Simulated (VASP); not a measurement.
# SnO2 (Cc) in VASP: single point with LDA

Aim: the single point of SnO2 with LDA.

All numbers are computed with VASP 6.6.1; they aren't measurements. Logs are shortened: lines on timing, memory, paths and dates and some standing lists are left out, and cuts for length are marked.

## (1) The cell of the first run

Symmetry: Cc, No. 9, monoclinic system. The conventional cell has a = 5.618 Å, b = 10.180 Å, c = 3.972 Å, α = 90.00°, β = 135.00°, γ = 90.00°. Sn (site symmetry 1) has 6 O at 2.00 to 2.08 Å within 2.7 Å. O (site symmetry 1) has 3 Sn at 2.00 to 2.08 Å and 2 O at 2.54 Å within 2.7 Å. O (site symmetry 1) has 3 Sn at 2.04 to 2.07 Å and 2 O at 2.54 Å within 2.7 Å.

## (2) Single point, LDA (atoms displaced along a vibrational mode)

INCAR

```
PREC     = Accurate       # precision mode
ENCUT    = 520            # plane-wave cutoff, eV
EDIFF    = 1E-7           # SCF threshold, eV
ISMEAR   = 0              # smearing method
SIGMA    = 0.05           # smearing width, eV
LREAL    = False          # projectors in reciprocal space
LASPH    = True           # aspherical terms in the spheres
NELM     = 100            # most SCF steps
ALGO     = Normal         # electronic algorithm
ISIF     = 2              # what is computed and relaxed
LWAVE    = False          # write WAVECAR
LCHARG   = False          # write CHGCAR
GGA      = CA             # functional
NBANDS   = 35             # bands
```

KPOINTS

```
Automatic mesh
0
Gamma
  10 10 10
```

POSCAR

```
SnO2
1.0
   -1.9861130375      1.9861130375      5.0901677907
    1.9861130375     -1.9861130375      5.0901677907
    1.9861130375      1.9861130375     -5.0901677907
Sn O
2 4
Direct
    0.7498483977      0.2510961720      0.5009445697
   -0.0001516023      0.0010961720      0.0009445697
    0.7968170440      0.7875587596     -0.0096193632
    0.9528218772      0.4435635928      0.4903806368
    0.2043078206      0.2043078206      0.0026108080
    0.5483029874      0.0483029874      0.5026108080
```

Potentials or basis: VASP PAW LDA potentials, release 64 (Sn_d, O).

On the command line:

```
$ cat potpaw_LDA.64/Sn_d/POTCAR potpaw_LDA.64/O/POTCAR > POTCAR
$ mpirun -np 1 vasp_std > vasp.out
```

OUTCAR:

```text
PREC = Accurate
   ENCUT = 520
   EDIFF = 1E-7
   ISMEAR = 0
   LREAL = False
   LASPH = True
   NELM = 100
   ISIF = 2
   GGA = CA

 ion  position               nearest neighbor table
   1  0.750  0.251  0.501-   3 2.00   5 2.04   5 2.05   6 2.07   4 2.07   3 2.08   2 3.23   2 3.23
                             2 3.23   2 3.23
   2  1.000  0.001  0.001-   4 2.00   6 2.04   6 2.05   5 2.07   3 2.07   4 2.08   1 3.23   1 3.23
                             1 3.23   1 3.23
   3  0.797  0.788  0.990-   1 2.00   2 2.07   1 2.08
   4  0.953  0.444  0.490-   2 2.00   1 2.07   2 2.08
   5  0.204  0.204  0.003-   1 2.04   1 2.05   2 2.07
   6  0.548  0.048  0.503-   2 2.04   2 2.05   1 2.07

  LATTYP: Found a body centered tetragonal cell.
 ALAT       =     3.9722260750
 C/A-ratio  =     2.5628791990

  Lattice vectors:

 A1 = (  -1.9861130375,   1.9861130375,   5.0901677907)
 A2 = (   1.9861130375,  -1.9861130375,   5.0901677907)
 A3 = (   1.9861130375,   1.9861130375,  -5.0901677907)

Analysis of symmetry for initial positions (statically):
=====================================================================
 Subroutine PRICEL returns:
 Original cell was already a primitive cell.

 Routine SETGRP: Setting up the symmetry group for a
 body centered tetragonal supercell.

 Subroutine GETGRP returns: Found  2 space group operations
 (whereof  1 operations were pure point group operations)
 out of a pool of 16 trial point group operations.

The static configuration has the point symmetry C_1 .
 The point group associated with its full space group is C_1h.

Analysis of symmetry for dynamics (positions and initial velocities):
=====================================================================
 Subroutine PRICEL returns:
 Original cell was already a primitive cell.

 Routine SETGRP: Setting up the symmetry group for a
 body centered tetragonal supercell.

 Subroutine GETGRP returns: Found  2 space group operations
 (whereof  1 operations were pure point group operations)
 out of a pool of 16 trial point group operations.

The dynamic configuration has the point symmetry C_1 .
 The point group associated with its full space group is C_1h.

 Subroutine INISYM returns: Found  2 space group operations
 (whereof  1 operations are pure point group operations),
 and found     1 'primitive' translations

----------------------------------------------------------------------------------------

                                     Primitive cell

  volume of cell :      80.3156

  direct lattice vectors                    reciprocal lattice vectors
    -1.986113038  1.986113038  5.090167791     0.000000000  0.251748008  0.098228589
     1.986113038 -1.986113038  5.090167791     0.251748008  0.000000000  0.098228589
     1.986113038  1.986113038 -5.090167791     0.251748008  0.251748008  0.000000000

  length of vectors
     5.813699178  5.813699178  5.813699178     0.270233075  0.270233075  0.356025447

  position of ions in fractional coordinates (direct lattice)
     0.749848398  0.251096172  0.500944570
     0.999848398  0.001096172  0.000944570
     0.796817044  0.787558760  0.990380637
     0.952821877  0.443563593  0.490380637
     0.204307821  0.204307821  0.002610808
     0.548302987  0.048302987  0.502610808

  ion indices of the primitive-cell ions
   primitive index   ion index
                 1           1
                 2           2
                 3           3
                 4           4
                 5           5
                 6           6

----------------------------------------------------------------------------------------

 KPOINTS: Automatic mesh

Automatic generation of k-mesh.
 Grid dimensions read from file:
 generate k-points for:   10   10   10

 Generating k-lattice:

  Cartesian coordinates                     Fractional coordinates (reciprocal lattice)
     0.000000000  0.025174801  0.009822859     0.100000000  0.000000000 -0.000000000
     0.025174801  0.000000000  0.009822859     0.000000000  0.100000000 -0.000000000
     0.025174801  0.025174801  0.000000000     0.000000000  0.000000000  0.100000000

  Length of vectors
     0.027023308  0.027023308  0.035602545

  Shift w.r.t. Gamma in fractional coordinates (k-lattice)
     0.000000000  0.000000000  0.000000000

 Subroutine IBZKPT returns following result:
 ===========================================

 Found    282 irreducible k-points:

 Following reciprocal coordinates:
            Coordinates               Weight
  0.000000  0.000000  0.000000      1.000000
  0.100000 -0.000000  0.000000      4.000000
 -0.000000  0.100000  0.000000      4.000000
  0.200000 -0.000000  0.000000      4.000000
 -0.000000  0.200000  0.000000      4.000000
  0.300000 -0.000000  0.000000      4.000000
[... 16 lines left out ...]
 -0.000000  0.500000 -0.100000      4.000000
 -0.400000 -0.100000  0.500000      4.000000
 [... further k-points ...]
   k-points           NKPTS =    282   k-points in BZ     NKDIM =    282   number of bands    NBANDS=     35
   number of dos      NEDOS =    301   number of ions     NIONS =      6
   total plane-waves  NPLWV = 110592
   dimension x,y,z NGX =    48 NGY =   48 NGZ =   48
   dimension x,y,z NGXF=    96 NGYF=   96 NGZF=   96
   ions per type =               2   4
   NGX,Y,Z   is equivalent  to a cutoff of  13.73, 13.73, 13.73 a.u.
   NGXF,Y,Z  is equivalent  to a cutoff of  27.45, 27.45, 27.45 a.u.
 SYSTEM =  unknown system
   PREC   = accura    normal or accurate (medium, high low for compatibility)
   ISTART =      0    job   : 0-new  1-cont  2-samecut
   ICHARG =      2    charge: 1-file 2-atom 10-const
   ISPIN  =      1    spin polarized calculation?
   LNONCOLLINEAR =      F non collinear calculations
   LSORBIT =      F    spin-orbit coupling
   LASPH  =      T    aspherical Exc in radial PAW
   ENCUT  =  520.0 eV  38.22 Ry    6.18 a.u.  10.81 10.81 10.81*2*pi/ulx,y,z
   NELM   =    100;   NELMIN=  2; NELMDL= -5     # of ELM steps
   EDIFF  = 0.1E-06   stopping-criterion for ELM
   LREAL  =      F    real-space projection
   EDIFFG = 0.1E-05   stopping-criterion for IOM
   NSW    =      0    number of steps for IOM
   IBRION =     -1    ionic relax: 0-MD 1-quasi-New 2-CG
   NFREE  =      0    steps in history (QN), initial steepest desc. (CG)
   ISIF   =      2    stress and relaxation
   ISYM   =      2    0-nonsym 1-usesym 2-fastsym
   POTIM  = 0.5000    time-step for ionic-motion
   TEBEG  =    0.0;   TEEND  =   0.0 temperature during run
   PSTRESS=    0.0 pullay stress
   NELECT =      52.0000    total number of electrons
   NUPDOWN=      -1.0000    fix difference up-down
   EMIN   =  10.00;   EMAX   =-10.00  energy-range for DOS
   EFERMI =   0.00;   METHOD = LEGACY
   ISMEAR =     0;   SIGMA  =   0.05  broadening in eV -4-tet -1-fermi 0-gaus
   EFERMI_NEDOS =   21; number of points for ismear=-14 and -15
   IALGO  =     38    algorithm
   IMIX   =      4    mixing-type and parameters
     AMIX     =   0.40;   BMIX     =  1.00
     AMIX_MAG =   1.60;   BMIX_MAG =  1.00
  volume/ion in A,a.u.               =      13.39        90.33
  Fermi-wavevector in a.u.,A,eV,Ry     =   1.416259  2.676341 27.290414  2.005789
  Thomas-Fermi vector in A             =   2.537612
   LORBIT       =      0    0 simple, 1 ext, 2 COOP (PROOUT), +10 PAW based schemes
   GGA     = CA    functional components
   LHFCALC =     F    Hartree Fock is set to
   AEXX    =    0.0000 exact exchange contribution
   IVDW    =     0    specifies the selected vdW correction
   LEPSILON=     F    determine dielectric tensor
   LRPA    =     F    only Hartree local field effects (RPA)
 non-spin polarized calculation
 Gauss-broadening in eV      SIGMA  =   0.05
  energy-cutoff  :      520.00
  volume of cell :       80.32
 maximum number of plane-waves:      2202
 NGX is ok and might be reduce to    48

 number of electron      52.0000003 magnetization

 Free energy of the ion-electron system (eV)
  ---------------------------------------------------
  ext. energy  EPLUGINS =         0.00000000
  ---------------------------------------------------
  free energy    TOTEN  =       -41.70166721 eV

  energy without entropy =      -41.70166721  energy(sigma->0) =      -41.70166721

 E-fermi :   4.2602     XC(G=0): -10.9679

 val. band max:        3.9455219554   @ k =  -0.2000  -0.2000  -0.3000
 cond. band min:       5.7128734413   @ k =   0.0000   0.0000   0.0000
 fundamental gap:      1.7673514859
 Fermi energy:         4.2602436428

 k-point     1 :       0.0000    0.0000    0.0000
  band No.  band energies     occupation
      1     -16.3510      2.00000
      2     -16.3321      2.00000
      3     -16.1858      2.00000
      4     -15.6089      2.00000
      5     -15.4823      2.00000
      6     -15.4818      2.00000
[... 27 lines left out ...]
     34      16.1795      0.00000
     35      16.2874      0.00000

 k-point     2 :       0.1000   -0.0000    0.0000
  band No.  band energies     occupation
      1     -16.3763      2.00000
      2     -16.2726      2.00000
      3     -16.1710      2.00000
      4     -15.6130      2.00000
      5     -15.4852      2.00000
      6     -15.4792      2.00000
[... 27 lines left out ...]
     34      15.7312      0.00000
     35      16.1158      0.00000

 k-point     3 :      -0.0000    0.1000    0.0000
  band No.  band energies     occupation
      1     -16.3752      2.00000
      2     -16.2710      2.00000
      3     -16.1737      2.00000
      4     -15.6132      2.00000
      5     -15.4849      2.00000
      6     -15.4794      2.00000
[... 27 lines left out ...]
     34      15.7463      0.00000
     35      16.0922      0.00000
[... 723 lines left out ...]
 k-point    23 :      -0.0000    0.5000   -0.1000
  band No.  band energies     occupation
      1     -16.3569      2.00000
      2     -16.1254      2.00000
      3     -15.8701      2.00000
      4     -15.6103      2.00000
      5     -15.5177      2.00000
      6     -15.4508      2.00000
[... 27 lines left out ...]
     34      15.5452      0.00000
     35      15.9705      0.00000

 k-point    24 :      -0.4000   -0.1000    0.5000
  band No.  band energies     occupation
      1     -16.3570      2.00000
      2     -16.1252      2.00000
      3     -15.8705      2.00000
      4     -15.6100      2.00000
      5     -15.5176      2.00000
      6     -15.4508      2.00000
[... 27 lines left out ...]
     34      15.5464      0.00000
     35      15.9691      0.00000

 [... further k-points ...]
[... 5 lines left out ...]
  --------------------------------------------------------------------------------------
  -------------------------------------------------------------------------------------
  Total        0.7569437      0.4267291      0.5990335      0.0032513      0.0000000      0.0000000
  in kB       15.0999016      8.5126116     11.9498286      0.0648586      0.0000000      0.0000000
  external PRESSURE =      11.8541139 kB  Pullay stress =       0.0000000 kB

 VOLUME and BASIS-vectors are now :
 -----------------------------------------------------------------------------
  energy-cutoff  :      520.00
  volume of cell :       80.32
      direct lattice vectors                 reciprocal lattice vectors
    -1.986113038  1.986113038  5.090167791     0.000000000  0.251748008  0.098228589
     1.986113038 -1.986113038  5.090167791     0.251748008  0.000000000  0.098228589
     1.986113038  1.986113038 -5.090167791     0.251748008  0.251748008  0.000000000

 POSITION                                       TOTAL-FORCE (eV/Angst)
 -----------------------------------------------------------------------------------
      0.00435      1.98551      2.54508        -0.679608      0.093141     -0.022261
     -1.98176      1.98551      5.09017        -0.679608      0.093141      0.022261
      1.94862      1.98540      3.02354         0.785704      0.014747     -0.004829
     -0.03749      1.98540      4.61172         0.785704      0.014747      0.004829
      0.00519      0.00519      2.06663        -0.106096     -0.107888      0.037407
      0.00519      1.99130      0.47845        -0.106096     -0.107888     -0.037407
 -----------------------------------------------------------------------------------
    total drift:                               -0.000535     -0.000097      0.000000

  FREE ENERGIE OF THE ION-ELECTRON SYSTEM (eV)
  ---------------------------------------------------
  free  energy   TOTEN  =       -41.7016672097 eV

  energy  without entropy=      -41.7016672097  energy(sigma->0) =      -41.70166721
```

Wall time 20 min (1 thread of Intel Xeon Platinum 8488C (Sapphire Rapids), shared host); peak memory 0.7 GiB.

What came out:

```
Free energy            : -41.7017 eV
Pressure               : 1.2 GPa
Largest force          : 0.786 eV/Å
Band gap on the k mesh : 1.77 eV (least direct gap 2.16 eV)
```

Forces in eV/Å, atoms in the order of the input:
```
Sn  -0.680  0.093 -0.022
Sn  -0.680  0.093  0.022
O    0.786  0.015 -0.005
O    0.786  0.015  0.005
O   -0.106 -0.108  0.037
O   -0.106 -0.108 -0.037
```

Caveat: the cell differs from its parent crystal (atoms displaced along a vibrational mode); spin-orbit coupling is left out, which moves the levels of the heavy elements.
